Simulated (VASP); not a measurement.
# KBr (Fm-3m) in VASP: notebook, part 2 of 2

VASP 6.6.1. Earlier steps stand in the parts before.

## Step 4: Elastic constants, PBEsol

This run uses another cell than the first one, of 27.47 Å³/atom.

Input file INCAR:

```
PREC     = Accurate       # precision mode
ENCUT    = 600            # plane-wave cutoff, eV
EDIFF    = 1E-8           # SCF threshold, eV
ISMEAR   = 0              # smearing method
SIGMA    = 0.01           # smearing width, eV
LREAL    = F              # projectors in reciprocal space
LASPH    = T              # aspherical terms in the spheres
NELM     = 100            # most SCF steps
ALGO     = Normal         # electronic algorithm
ISIF     = 3              # what is computed and relaxed
LWAVE    = F              # write WAVECAR
LCHARG   = F              # write CHGCAR
GGA      = PS             # functional
NBANDS   = 15             # bands
IBRION   = 6              # ionic algorithm
NFREE    = 2            
POTIM    = 0.015          # step
NSW      = 1              # ionic steps
```

Input file KPOINTS:

```
Automatic mesh
0
Gamma
  6 6 6
```

Input file POSCAR:

```
KBr
1.0
    0.0000000000      3.0171591813      3.0171591813
    3.0171591813      0.0000000000      3.0171591813
    3.0171591813      3.0171591813      0.0000000000
K Br
1 1
Direct
    0.0000000000      0.0000000000      0.0000000000
    0.5000000000      0.5000000000      0.5000000000
```

Potentials or basis: VASP PAW PBE potentials, release 64 (K_sv, Br).

Run with:

```
> cat potpaw_PBE.64/K_sv/POTCAR potpaw_PBE.64/Br/POTCAR > POTCAR
> mpirun -np 1 vasp_std > vasp.out
```

OUTCAR:

```text
PREC = Accurate
   ENCUT = 600
   EDIFF = 1E-8
   ISMEAR = 0
   LREAL = F
   LASPH = T
   NELM = 100
   ISIF = 3
   GGA = PS
   IBRION = 6
   NFREE = 2
   POTIM = 0.015
   NSW = 1

 ion  position               nearest neighbor table
   1  0.000  0.000  0.000-   2 3.02   2 3.02   2 3.02   2 3.02   2 3.02   2 3.02
   2  0.500  0.500  0.500-   1 3.02   1 3.02   1 3.02   1 3.02   1 3.02   1 3.02

[... 873 lines left out ...]
      0.000000  0.000000  0.000000    -0.000000    0.819386   -0.000000
      3.017159  3.017159  3.017159    -0.000000   -0.573242    0.000000
[... 21 lines left out ...]
   6 f/i=    0.000345 THz     0.002165 2PiTHz    0.011495 cm-1     0.001425 meV
             X         Y         Z           dx          dy          dz
      0.000000  0.000000  0.000000     0.164720    0.342696   -0.428992
      3.017159  3.017159  3.017159     0.235448    0.489845   -0.613195

--------------------------------------------------------------------------------------------------------

 ELASTIC MODULI CONTR FROM IONIC RELAXATION (kBar)
 Direction    XX          YY          ZZ          XY          YZ          ZX
 --------------------------------------------------------------------------------
 XX           0.0000      0.0000      0.0000      0.0000      0.0000      0.0000
 YY           0.0000      0.0000      0.0000      0.0000      0.0000      0.0000
 ZZ           0.0000      0.0000      0.0000      0.0000      0.0000      0.0000
 XY           0.0000      0.0000      0.0000      0.0000      0.0000      0.0000
 YZ           0.0000      0.0000      0.0000      0.0000      0.0000      0.0000
 ZX           0.0000      0.0000      0.0000      0.0000      0.0000      0.0000
 --------------------------------------------------------------------------------

 TOTAL ELASTIC MODULI (kBar)
 Direction    XX          YY          ZZ          XY          YZ          ZX
 --------------------------------------------------------------------------------
 XX        1091.9077     47.7194     47.7194     -0.0000      0.0000      0.0000
 YY          47.7194   1091.9077     47.7194     -0.0000      0.0000     -0.0000
 ZZ          47.7194     47.7194   1091.9077      0.0000     -0.0000     -0.0000
 XY          -0.0000     -0.0000      0.0000     11.7773      0.0000      0.0000
 YZ           0.0000      0.0000     -0.0000      0.0000     11.7773      0.0000
 ZX           0.0000     -0.0000     -0.0000      0.0000      0.0000     11.7773
 --------------------------------------------------------------------------------
```

OSZICAR:

```text
N       E                     dE             d eps       ncg     rms          rms(c)
DAV:   1     0.109242076687E+03    0.10924E+03   -0.78743E+03   480   0.109E+03
DAV:   2    -0.273424119529E+00   -0.10952E+03   -0.10105E+03   627   0.257E+02
[... 211 lines left out ...]
DAV:   2    -0.618622716089E+01   -0.21107E-02   -0.22349E-02  1131   0.745E-01    0.915E-02
DAV:   3    -0.618618538122E+01    0.41780E-04   -0.33327E-04  1336   0.872E-02    0.581E-02
DAV:   4    -0.618615983759E+01    0.25544E-04   -0.11933E-04  1075   0.608E-02    0.188E-02
DAV:   5    -0.618616154018E+01   -0.17026E-05   -0.17103E-05  1019   0.223E-02    0.538E-03
DAV:   6    -0.618616179537E+01   -0.25519E-06   -0.72281E-07  1166   0.614E-03    0.231E-03
DAV:   7    -0.618616177100E+01    0.24375E-07   -0.11752E-07  1111   0.205E-03    0.125E-03
DAV:   8    -0.618616177742E+01   -0.64260E-08   -0.27621E-08  1131   0.104E-03
  17 F= -.61861618E+01 E0= -.61861618E+01  d E =-.111636E-27
```

It took 20 min on 1 thread of AMD EPYC 9755, shared host; peak memory 0.25 GiB.

Results:

```yaml
Elastic_constants_C11_C12_C44: 116, 12, 1 GPa
Voigt_bulk_modulus: 47 GPa
Highest_phonon_frequency_at_Γ_LO-TO_splitting_left_out: 187 cm⁻¹
```

Phonon frequencies in cm⁻¹ (negative: imaginary):
```
              q point        frequencies
(0.000, 0.000, 0.000)  0 0 0 187 187 187
```

Elastic tensor in Voigt notation (GPa, in the Cartesian axes of the cell as first typed):
```
116  12  12   0   0   0
 12 116  12   0   0   0
 12  12 116   0   0   0
  0   0   0   1   0   0
  0   0   0   0   1   0
  0   0   0   0   0   1
```

Clamped-ion elastic tensor (GPa):
```
116  12  12   0   0   0
 12 116  12   0   0   0
 12  12 116   0   0   0
  0   0   0   1   0   0
  0   0   0   0   1   0
  0   0   0   0   0   1
```

Note on the elastic constants: the cell is under a pressure of 7.2 GPa, the mean of the first three numbers on the first "in kB" line of OUTCAR. VASP's IBRION = 6 tables leave the pressure out of the nine constants of the upper-left block (C11, C12, …, C33). This is a convention, and it matters only for a stressed cell: the moduli and the test of stability need the slopes of stress against strain, which include it. So 7.2 GPa was added to those nine, and the others, such as C44, are unchanged. That makes C11 116 GPa in place of 109, and the Voigt bulk modulus 47 GPa in place of 40. The table in the OUTCAR excerpt is as VASP printed it.

Caveat: the cell is under stress, which shifts elastic constants; the PAW data sets were made with another functional, which shifts forces and pressure a little.

## Step 5: Elastic constants, PBEsol

This run uses another cell than the first one, of 29.67 Å³/atom.

Input file INCAR:

```
SYSTEM = KBr
ALGO = Normal ; EDIFF = 1E-8
ENCUT = 600 ; GGA = PS
IBRION = 6 ; ISIF = 3
ISMEAR = 0 ; LASPH = .True.
LCHARG = .False. ; LREAL = .False.
LWAVE = .False. ; NBANDS = 15
NELM = 80 ; NFREE = 2
NSW = 1 ; POTIM = 0.015
PREC = Accurate ; SIGMA = 0.01
```

Input file KPOINTS:

```
k-points
0
Gamma
  6 6 6
  0 0 0
```

Input file POSCAR:

```
KBr
1.0
    0.0000000000      3.0956955306      3.0956955306
    3.0956955306      0.0000000000      3.0956955306
    3.0956955306      3.0956955306      0.0000000000
K Br
1 1
Direct
    0.0000000000      0.0000000000      0.0000000000
    0.5000000000      0.5000000000      0.5000000000
```

Run with:

```
> cat potpaw_PBE.64/K_sv/POTCAR potpaw_PBE.64/Br/POTCAR > POTCAR
> mpirun -np 1 vasp_std > vasp.out
```

Run time: 19 min. Hardware: 1 thread of AMD EPYC 9755, shared host; peak memory 0.25 GiB.

Results (log left out):

* Elastic constants C11, C12, C44: 84, 9, 3 GPa
* Voigt bulk modulus: 34 GPa
* Highest phonon frequency at Γ, LO-TO splitting left out: 162 cm⁻¹

Phonon frequencies in cm⁻¹ (negative: imaginary):
| q point | frequencies |
| --- | --- |
| (0.000, 0.000, 0.000) | 0 0 0 162 162 162 |

Elastic tensor in Voigt notation (GPa, in the Cartesian axes of the cell as first typed):
```
84  9  9  0  0  0
 9 84  9  0  0  0
 9  9 84  0  0  0
 0  0  0  3  0  0
 0  0  0  0  3  0
 0  0  0  0  0  3
```

Clamped-ion elastic tensor (GPa):
```
84  9  9  0  0  0
 9 84  9  0  0  0
 9  9 84  0  0  0
 0  0  0  3  0  0
 0  0  0  0  3  0
 0  0  0  0  0  3
```

Note on the elastic constants: here the cell is under a pressure of 4.1 GPa, so 4.1 GPa was added to the nine constants of the upper-left block (C11, C12, …, C33). That makes C11 84 GPa in place of 80, and the Voigt bulk modulus 34 GPa in place of 30.

Caveat: the cell is under stress, which shifts elastic constants; the PAW data sets were made with another functional, which shifts forces and pressure a little.

## Step 6: Elastic constants, PBEsol

This run uses another cell than the first one, of 31.77 Å³/atom.

Input file INCAR:

```
PREC = Accurate
ENCUT = 600
EDIFF = 1E-8
ISMEAR = 0
SIGMA = 0.01
LREAL = F
LASPH = T
NELM = 80
ALGO = Normal
ISIF = 3
LWAVE = F
LCHARG = F
GGA = PS
IBRION = 6
NFREE = 2
POTIM = 0.015
NSW = 1
```

Input file KPOINTS:

```
Automatic mesh
0
Gamma
  6 6 6
```

Input file POSCAR:

```
KBr
1.0
    0.0000000000      3.1671755232      3.1671755232
    3.1671755232      0.0000000000      3.1671755232
    3.1671755232      3.1671755232      0.0000000000
K Br
1 1
Direct
    0.0000000000      0.0000000000      0.0000000000
    0.5000000000      0.5000000000      0.5000000000
```

Potentials or basis: VASP PAW PBE potentials, release 64 (K_sv, Br).

Run with:

```
> cat potpaw_PBE.64/K_sv/POTCAR potpaw_PBE.64/Br/POTCAR > POTCAR
> mpirun -np 1 vasp_std > vasp.out
```

OUTCAR:

```text
PREC = Accurate
   ENCUT = 600
   EDIFF = 1E-8
   ISMEAR = 0
   LREAL = F
   LASPH = T
   NELM = 80
   ISIF = 3
   GGA = PS
   IBRION = 6
   NFREE = 2
   POTIM = 0.015
   NSW = 1

 ion  position               nearest neighbor table
   1  0.000  0.000  0.000-   2 3.17   2 3.17   2 3.17   2 3.17   2 3.17   2 3.17
   2  0.500  0.500  0.500-   1 3.17   1 3.17   1 3.17   1 3.17   1 3.17   1 3.17

[... 800 lines left out ...]
      0.000000  0.000000  0.000000    -0.819283    0.000000    0.000000
      3.167176  3.167176  3.167176     0.573390    0.000000    0.000000
[... 21 lines left out ...]
   6 f/i=    0.001024 THz     0.006437 2PiTHz    0.034171 cm-1     0.004237 meV
             X         Y         Z           dx          dy          dz
      0.000000  0.000000  0.000000     0.000000    0.000000   -0.573390
      3.167176  3.167176  3.167176     0.000000    0.000000   -0.819283

--------------------------------------------------------------------------------------------------------

 ELASTIC MODULI CONTR FROM IONIC RELAXATION (kBar)
 Direction    XX          YY          ZZ          XY          YZ          ZX
 --------------------------------------------------------------------------------
 XX           0.0000      0.0000      0.0000      0.0000      0.0000      0.0000
 YY           0.0000      0.0000      0.0000      0.0000      0.0000      0.0000
 ZZ           0.0000      0.0000      0.0000      0.0000      0.0000      0.0000
 XY           0.0000      0.0000      0.0000      0.0000      0.0000      0.0000
 YZ           0.0000      0.0000      0.0000      0.0000      0.0000      0.0000
 ZX           0.0000      0.0000      0.0000      0.0000      0.0000      0.0000
 --------------------------------------------------------------------------------

 TOTAL ELASTIC MODULI (kBar)
 Direction    XX          YY          ZZ          XY          YZ          ZX
 --------------------------------------------------------------------------------
 XX         596.8042     49.2597     49.2597      0.0000      0.0000      0.0000
 YY          49.2597    596.8042     49.2597      0.0000      0.0000      0.0000
 ZZ          49.2597     49.2597    596.8042      0.0000      0.0000      0.0000
 XY           0.0000      0.0000      0.0000     40.3278      0.0000      0.0000
 YZ           0.0000      0.0000      0.0000      0.0000     40.3278      0.0000
 ZX           0.0000      0.0000      0.0000      0.0000      0.0000     40.3278
 --------------------------------------------------------------------------------
```

OSZICAR:

```text
N       E                     dE             d eps       ncg     rms          rms(c)
DAV:   1     0.105809202169E+03    0.10581E+03   -0.76496E+03   384   0.131E+03
DAV:   2    -0.208348625703E+00   -0.10602E+03   -0.10040E+03   472   0.281E+02
DAV:   3    -0.632560712003E+01   -0.61173E+01   -0.60851E+01   488   0.627E+01
[... 216 lines left out ...]
DAV:   8    -0.641845333178E+01    0.23994E-06   -0.59417E-07   896   0.539E-03    0.104E-02
DAV:   9    -0.641845329950E+01    0.32275E-07   -0.62861E-08   908   0.158E-03    0.719E-03
DAV:  10    -0.641845328095E+01    0.18557E-07   -0.63622E-09   572   0.548E-04    0.501E-03
DAV:  11    -0.641845327059E+01    0.10361E-07   -0.67059E-09   544   0.552E-04    0.298E-03
DAV:  12    -0.641845326723E+01    0.33519E-08   -0.16866E-09   528   0.296E-04
  17 F= -.64184533E+01 E0= -.64184533E+01  d E =-.650259E-15
```

Wall time 16 min (1 thread of AMD EPYC 9755, shared host); peak memory 0.25 GiB.

What came out:

```yaml
Elastic_constants_C11_C12_C44: 62, 7, 4 GPa
Voigt_bulk_modulus: 25 GPa
Highest_phonon_frequency_at_Γ_LO-TO_splitting_left_out: 141 cm⁻¹
```

Phonon frequencies in cm⁻¹ (negative: imaginary):
```
              q point        frequencies
(0.000, 0.000, 0.000)  0 0 0 141 141 141
```

Elastic tensor in Voigt notation (GPa, in the Cartesian axes of the cell as first typed):
```
62  7  7  0  0  0
 7 62  7  0  0  0
 7  7 62  0  0  0
 0  0  0  4  0  0
 0  0  0  0  4  0
 0  0  0  0  0  4
```

Clamped-ion elastic tensor (GPa):
```
62  7  7  0  0  0
 7 62  7  0  0  0
 7  7 62  0  0  0
 0  0  0  4  0  0
 0  0  0  0  4  0
 0  0  0  0  0  4
```

Note on the elastic constants: here the cell is under a pressure of 2.1 GPa, so 2.1 GPa was added to the nine constants of the upper-left block (C11, C12, …, C33). That makes C11 62 GPa in place of 60, and the Voigt bulk modulus 25 GPa in place of 23. The table in the OUTCAR excerpt is as VASP printed it.

Caveat: the cell is under stress, which shifts elastic constants; the PAW data sets were made with another functional, which shifts forces and pressure a little.
